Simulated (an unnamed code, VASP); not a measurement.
One calculation of Mg2O, two programs

```xyz
3
Lattice="3.0925 0.0000 0.0000 -1.5463 2.6782 0.0000 0.0000 0.0000 4.9955" Properties=species:S:1:pos:R:3 pbc="T T T"
Mg    0.0000    1.7855    1.2370
Mg    1.5463    0.8927    3.7585
O     0.0000    0.0000    0.0000
```

Alike in both runs: task single point; functional PBE; k mesh 6 × 6 × 4; occupations gaussian, width 0.1 eV; no spin polarisation.

|  | VASP | unnamed code |
| --- | --- | --- |
| version | VASP 6.6.1 | unnamed code |
| potentials or method | VASP PAW PBE potentials, release 64 (Mg, O) | scalar-relativistic, plane waves, PAW |
| plane-wave cutoff (eV) | 600 | 420 |
| valence electrons in the cell | 10 | 26 |

The unnamed code gave:

```
gap on the k mesh at the Fermi level (eV)                     : none
pressure (GPa)                                                : 0.2
traceless stress, the component that is largest in VASP (GPa) : 0.83
rms of the force components (eV/Å)                            : 0.003
```

Problem. Which values does VASP return?

Solution. gap on the k mesh at the Fermi level (eV): none; pressure (GPa): -0.3; traceless stress, the component that is largest in VASP (GPa): 0.84; rms of the force components (eV/Å): 0.002.

Atom by atom the forces differ by 0.005 eV/Å (rms over components). A gap of «none» marks a metal or a gap that the smearing closes. VASP's potentials hold 10 valence electrons a cell and the unnamed code's 26, so a difference there can come from the potentials and not from the codes.

The k mesh is coarse, so the values compare programs but aren't converged.

Run times:

- unnamed code: 2.7 s of wall time on 1 thread of an Intel Xeon at 2.5 GHz (Skylake/Cascade Lake), started by `dft run input.yaml --threads 1 --pin off --max-ram 2560MiB --backend cpu --events-out ev --progress --plain --runs-dir out`.

Each run was timed once on a shared host, so it is rough. A time includes anything else that the run computed. The unnamed code was a development build. These times show the scale of the cost.
